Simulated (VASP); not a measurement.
# Li2Sc in VASP: single point with PBE

Aim: the single point of Li2Sc with PBE.

All numbers are computed with VASP 6.6.1; they aren't measurements. Logs are shortened: lines on timing, memory, paths and dates and some standing lists are left out, and cuts for length are marked.

## (1) The cell of the first run

The typed cell holds 3 atoms: a = 3.542 Å, b = 3.542 Å, c = 3.958 Å, α = 90.00°, β = 90.00°, γ = 60.00°.

## (2) Single point, PBE

Contents of POSCAR:

```
Li2Sc
1.0
    1.7711560000      3.0677310000      0.0000000000
   -1.7711560000      3.0677310000      0.0000000000
    0.0000000000      0.0000000000      3.9583920000
Sc Li
1 2
Direct
    0.0000000000      0.0000000000      0.0000000000
    0.3333000000      0.3334000000      0.5000000000
    0.6666000000      0.6667000000      0.5000000000
```

Contents of INCAR.step1:

```
ALGO = Normal
EDIFF = 1E-6
ENCUT = 650
GGA = PE
GGA_COMPAT = F
ISIF = 2
ISMEAR = 1
LASPH = T
LCHARG = T
LMAXMIX = 4
LORBIT = 11
LREAL = F
LWAVE = F
NBANDS = 16
NEDOS = 2001
NELM = 120
PREC = Accurate
SIGMA = 0.0235
```

Contents of KPOINTS.step1:

```
k-points
0
Gamma
  8 8 7
```

Contents of INCAR.step2:

```
ALGO = Normal
EDIFF = 1E-6
ENCUT = 650
GGA = PE
GGA_COMPAT = F
ICHARG = 11
ISIF = 2
ISMEAR = -5
LASPH = T
LCHARG = F
LMAXMIX = 4
LORBIT = 11
LREAL = F
LWAVE = F
NBANDS = 16
NEDOS = 2001
NELM = 120
PREC = Accurate
SIGMA = 0.0235
```

Contents of KPOINTS.step2:

```
k-points
0
Gamma
  12 12 11
```

Potentials or basis: VASP PAW PBE potentials, release 64 (Sc_sv, Li_sv).

Started as:

```
cat potpaw_PBE.64/Sc_sv/POTCAR potpaw_PBE.64/Li_sv/POTCAR > POTCAR
cp INCAR.step1 INCAR
cp KPOINTS.step1 KPOINTS
mpirun -np 1 vasp_std > vasp.out
cp INCAR.step2 INCAR
cp KPOINTS.step2 KPOINTS
mpirun -np 1 vasp_std > vasp.out
```

OUTCAR:

```text
EDIFF = 1E-6
   ENCUT = 650
   GGA = PE
   ICHARG = 11
   ISIF = 2
   ISMEAR = -5
   LASPH = T
   LORBIT = 11
   LREAL = F
   NELM = 120
   PREC = Accurate

 ion  position               nearest neighbor table
   1  0.000  0.000  0.000-   3 2.85   3 2.85   2 2.85   2 2.85   2 2.85   3 2.85   2 2.85   3 2.85
                             3 2.85   3 2.85   2 2.85   2 2.85
   2  0.333  0.333  0.500-   3 2.04   3 2.05   3 2.05   1 2.85   1 2.85   1 2.85   1 2.85   1 2.85
                             1 2.85
   3  0.667  0.667  0.500-   2 2.04   2 2.05   2 2.05   1 2.85   1 2.85   1 2.85   1 2.85   1 2.85
                             1 2.85

  LATTYP: Found a hexagonal cell.
 ALAT       =     3.5423109780
 C/A-ratio  =     1.1174603316

  Lattice vectors:

 A1 = (   1.7711560000,  -3.0677310000,   0.0000000000)
 A2 = (   1.7711560000,   3.0677310000,   0.0000000000)
 A3 = (   0.0000000000,   0.0000000000,   3.9583920000)

Analysis of symmetry for initial positions (statically):
=====================================================================
 Subroutine PRICEL returns:
 Original cell was already a primitive cell.

 Routine SETGRP: Setting up the symmetry group for a
 hexagonal supercell.

 Subroutine GETGRP returns: Found  4 space group operations
 (whereof  4 operations were pure point group operations)
 out of a pool of 24 trial point group operations.

The static configuration has the point symmetry C_2v.

Analysis of symmetry for dynamics (positions and initial velocities):
=====================================================================
 Subroutine PRICEL returns:
 Original cell was already a primitive cell.

 Routine SETGRP: Setting up the symmetry group for a
 hexagonal supercell.

 Subroutine GETGRP returns: Found  4 space group operations
 (whereof  4 operations were pure point group operations)
 out of a pool of 24 trial point group operations.

The dynamic configuration has the point symmetry C_2v.

 Subroutine INISYM returns: Found  4 space group operations
 (whereof  4 operations are pure point group operations),
 and found     1 'primitive' translations

----------------------------------------------------------------------------------------

                                     Primitive cell

  volume of cell :      43.0153

  direct lattice vectors                    reciprocal lattice vectors
     1.771156000  3.067731000  0.000000000     0.282301503  0.162986911  0.000000000
    -1.771156000  3.067731000  0.000000000    -0.282301503  0.162986911  0.000000000
     0.000000000  0.000000000  3.958392000     0.000000000  0.000000000  0.252627835

[... 100 lines left out ...]
   EMIN   =  10.00;   EMAX   =-10.00  energy-range for DOS
   EFERMI =   0.00;   METHOD = LEGACY
   ISMEAR =    -5;   SIGMA  =   0.02  broadening in eV -4-tet -1-fermi 0-gaus
   EFERMI_NEDOS =   21; number of points for ismear=-14 and -15
   IALGO  =     38    algorithm
   IMIX   =      4    mixing-type and parameters
     AMIX     =   0.40;   BMIX     =  1.00
     AMIX_MAG =   1.60;   BMIX_MAG =  1.00
  volume/ion in A,a.u.               =      14.34        96.76
  Fermi-wavevector in a.u.,A,eV,Ry     =   1.201389  2.270295 19.637759  1.443335
  Thomas-Fermi vector in A             =   2.337199
   LORBIT       =     11    0 simple, 1 ext, 2 COOP (PROOUT), +10 PAW based schemes
   GGA     = PE    functional components
   LHFCALC =     F    Hartree Fock is set to
   AEXX    =    0.0000 exact exchange contribution
   IVDW    =     0    specifies the selected vdW correction
   LEPSILON=     F    determine dielectric tensor
   LRPA    =     F    only Hartree local field effects (RPA)
 non-spin polarized calculation
 Fermi weights with tetrahedron method with Bloechl corrections
  energy-cutoff  :      650.00
  volume of cell :       43.02
 maximum number of plane-waves:      1660
 NGX is ok and might be reduce to    30

 number of electron      16.9999991 magnetization

 Free energy of the ion-electron system (eV)
  ---------------------------------------------------
  ext. energy  EPLUGINS =         0.00000000
  ---------------------------------------------------
  free energy    TOTEN  =        -7.87672883 eV

  energy without entropy =       -7.87672883  energy(sigma->0) =       -7.87672883

 E-fermi :   3.7424     XC(G=0):  -9.6394

 val. band max:        3.7623709535   @ k =   0.4167   0.5000   0.1818
 cond. band min:       3.6346552021   @ k =   0.5000   0.2500   0.2727
 fundamental gap:     -0.1277157514
 Fermi energy:         3.7424222407

 k-point     1 :       0.0000    0.0000    0.0000
  band No.  band energies     occupation
      1     -45.6740      2.00000
      2     -42.3000      2.00000
      3     -41.8754      2.00000
      4     -24.2989      2.00000
      5     -24.2365      2.00000
      6     -24.2364      2.00000
[... 433 lines left out ...]
      3     -41.9878      2.00000
      4     -24.3520      2.00000
      5     -24.2810      2.00000
      6     -24.2704      2.00000
[... 8 lines left out ...]
     15       9.6694      0.00000
     16      12.6645      0.00000

 [... further k-points ...]

------------------------ aborting loop because EDIFF is reached ----------------------------------------

  FORCE on cell =-STRESS in cart. coord.  units (eV):
  Direction    XX          YY          ZZ          XY          YZ          ZX
  --------------------------------------------------------------------------------------
  -------------------------------------------------------------------------------------
  Total        5.8533343      5.8540553      5.3512561      0.0000000      0.0000000      0.0000000
  in kB      218.0173360    218.0441882    199.3165844      0.0000000      0.0000000      0.0000000
  external PRESSURE =     211.7927029 kB  Pullay stress =       0.0000000 kB

 VOLUME and BASIS-vectors are now :
 -----------------------------------------------------------------------------
  energy-cutoff  :      650.00
  volume of cell :       43.02
      direct lattice vectors                 reciprocal lattice vectors
     1.771156000  3.067731000  0.000000000     0.282301503  0.162986911  0.000000000
    -1.771156000  3.067731000  0.000000000    -0.282301503  0.162986911  0.000000000
     0.000000000  0.000000000  3.958392000     0.000000000  0.000000000  0.252627835

 POSITION                                       TOTAL-FORCE (eV/Angst)
 -----------------------------------------------------------------------------------
      0.00000      0.00000      0.00000        -0.000636      0.000000      0.000000
     -0.00018      2.04526      1.97920         0.000318     -0.000022      0.000000
     -0.00018      4.09021      1.97920         0.000318      0.000022      0.000000
 -----------------------------------------------------------------------------------
    total drift:                               -0.000030      0.000000     -0.000000

  FREE ENERGIE OF THE ION-ELECTRON SYSTEM (eV)
  ---------------------------------------------------
  free  energy   TOTEN  =        -7.8767288260 eV

  energy  without entropy=       -7.8767288260  energy(sigma->0) =       -7.87672883

 total charge

# of ion       s       p       d       tot
------------------------------------------
    1        2.268   6.175   0.930   9.373
    2        2.084   0.110   0.000   2.194
    3        2.084   0.110   0.000   2.194
--------------------------------------------------
tot          6.436   6.395   0.930  13.761
```

OUTCAR.step1:

```text
EDIFF = 1E-6
   ENCUT = 650
   GGA = PE
   ISIF = 2
   ISMEAR = 1
   LASPH = T
   LORBIT = 11
   LREAL = F
[... 688 lines left out ...]
    total drift:                               -0.000005      0.000000     -0.000000

  FREE ENERGIE OF THE ION-ELECTRON SYSTEM (eV)
  ---------------------------------------------------
  free  energy   TOTEN  =        -7.8697655850 eV

  energy  without entropy=       -7.8691065733  energy(sigma->0) =       -7.86954591

 total charge

# of ion       s       p       d       tot
------------------------------------------
    1        2.268   6.174   0.935   9.377
    2        2.084   0.110   0.000   2.194
    3        2.084   0.110   0.000   2.194
--------------------------------------------------
tot          6.436   6.394   0.935  13.764
```

OSZICAR.step1:

```text
N       E                     dE             d eps       ncg     rms          rms(c)
DAV:   1     0.129360256178E+03    0.12936E+03   -0.80987E+03  2688   0.127E+03
DAV:   2     0.322078539124E+01   -0.12614E+03   -0.12333E+03  2696   0.365E+02
DAV:   3    -0.923477706632E+01   -0.12456E+02   -0.11740E+02  5272   0.710E+01
DAV:   4    -0.982629462373E+01   -0.59152E+00   -0.58959E+00  3000   0.189E+01
DAV:   5    -0.988741921933E+01   -0.61125E-01   -0.61065E-01  5024   0.496E+00    0.698E+00
DAV:   6    -0.798380030877E+01    0.19036E+01   -0.38965E+00  4072   0.188E+01    0.190E+00
DAV:   7    -0.788956752324E+01    0.94233E-01   -0.51505E-01  4544   0.577E+00    0.103E+00
DAV:   8    -0.789933105342E+01   -0.97635E-02   -0.26393E-01  4040   0.541E+00    0.948E-01
DAV:   9    -0.787027789040E+01    0.29053E-01   -0.10450E-01  3992   0.310E+00    0.128E-01
DAV:  10    -0.787001739460E+01    0.26050E-03   -0.10865E-03  3624   0.257E-01    0.830E-02
DAV:  11    -0.786978914263E+01    0.22825E-03   -0.11092E-03  4256   0.252E-01    0.275E-02
DAV:  12    -0.786977483942E+01    0.14303E-04   -0.31740E-05  4088   0.421E-02    0.177E-02
DAV:  13    -0.786976547168E+01    0.93677E-05   -0.26630E-05  4488   0.468E-02    0.305E-03
DAV:  14    -0.786976558500E+01   -0.11331E-06   -0.65457E-07  2248   0.775E-03
   1 F= -.78697656E+01 E0= -.78695459E+01  d E =-.659012E-03
```

Run time: 4.9 min. Hardware: 1 thread of Intel Xeon 8481C, shared host; peak memory 0.35 GiB.

Results:

- Valence electrons inside the program's atomic spheres: Sc 9.37; Li 2.19
